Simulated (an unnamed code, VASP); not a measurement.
## Two plane-wave programs on TiO2

The input POSCAR:

```
TiO2
1.0
    0.0000000000      2.3968272404      2.3968272404
    2.3541637155      0.0000000000      2.3968272404
    2.3541637155      2.3968272404      0.0000000000
Ti O
1 2
Direct
    0.0000000000      0.0000000000      0.0000000000
    0.2500000000      0.2500000000      0.2500000000
    0.7500000000      0.7500000000      0.7500000000
```

Contents of INCAR.step1:

```
SYSTEM = TiO2
ALGO = Normal
EDIFF = 1E-5
ENCUT = 520
GGA = PE
ISIF = 2
ISMEAR = 0
KPAR = 4
LASPH = .True.
LCHARG = .False.
LREAL = .False.
LWAVE = .True.
NBANDS = 19
NELM = 100
PREC = Accurate
SIGMA = 0.01
```

INCAR.step2

```
SYSTEM = TiO2
ALGO = Normal
EDIFF = 1E-7
ENCUT = 520
GGA = PE
HFSCREEN = 0.2079
ISIF = 2
ISMEAR = 0
ISTART = 1
KPAR = 4
LASPH = .True.
LCHARG = .False.
LHFCALC = .True.
LREAL = .False.
LWAVE = .False.
NBANDS = 19
NELM = 100
PREC = Accurate
PRECFOCK = Normal
SIGMA = 0.01
```

Contents of KPOINTS:

```
k-points
0
Gamma
  6 6 6
  0 0 0
```

Input for the unnamed code:

```yaml
crystal:
  lattice:
    - [0.0, 2.3968272404, 2.3968272404]
    - [2.3541637155, 0.0, 2.3968272404]
    - [2.3541637155, 2.3968272404, 0.0]
  atoms:
    - { symbol: Ti, position: [0.0, 0.0, 0.0] }
    - { symbol: O, position: [0.25, 0.25, 0.25] }
    - { symbol: O, position: [0.75, 0.75, 0.75] }
kpoints:
  mp_grid: { grid: [6, 6, 6] }
  band_path:
    path:
      - [0.0, 0.0, 0.0]
      - [0.5, 0.0, 0.5]
      - [0.625, 0.25, 0.625]
      - [0.375, 0.375, 0.75]
      - [0.5, 0.5, 0.5]
      - [0.5, 0.25, 0.75]
    npoints: 1
hamiltonian:
  xc: hse06
scf:
  occupations: { method: fixed }
  n_extra_bands: 4
output:
  forces: true
  stress: true
  eigenvalues: true
```

Change from the starting cell: uniaxial_x strain -1.8%.

Alike in both runs: task single point; functional HSE06; k mesh 6 × 6 × 6; no spin polarisation.

|  | VASP | unnamed code |
| --- | --- | --- |
| version | VASP 6.6.1 | unnamed code |
| potentials or method | VASP PAW PBE potentials, release 64 (Ti_sv, O) | plane waves, PAW |
| plane-wave cutoff (eV) | 520 | 420 |
| occupations | gaussian, width 0.01 eV | fixed |
| valence electrons in the cell | 24 | 24 |

The unnamed code gave:

```
gap on the k mesh at the Fermi level (eV)                     : 2.45
pressure (GPa)                                                : 1.2
traceless stress, the component that is largest in VASP (GPa) : 7.44
```

Q: Which values does VASP return?

A: gap on the k mesh at the Fermi level (eV): 2.42; pressure (GPa): 2.2; traceless stress, the component that is largest in VASP (GPa): 7.40.

The unnamed code's warnings: stress exchange threshold loose, stress scf threshold loose.

Time and hardware:

|  | unnamed code | VASP |
| --- | --- | --- |
| wall time | 22 s | not given |
| run on | 4 threads | 4 cores (one MPI rank each) |
| processor | not recorded | virtual AMD Turin |
| launch command | `dft run input.yaml --threads 4 --pin off --max-ram 3686MiB --backend cpu --events-out ev --progress --plain --runs-dir out` | `mpirun -np 4 vasp_std > vasp.out` |

Each time is that of a single run on a shared host, so it is rough. A run may also have computed things that aren't shown. The unnamed code was a development build. These times show the scale of the cost.
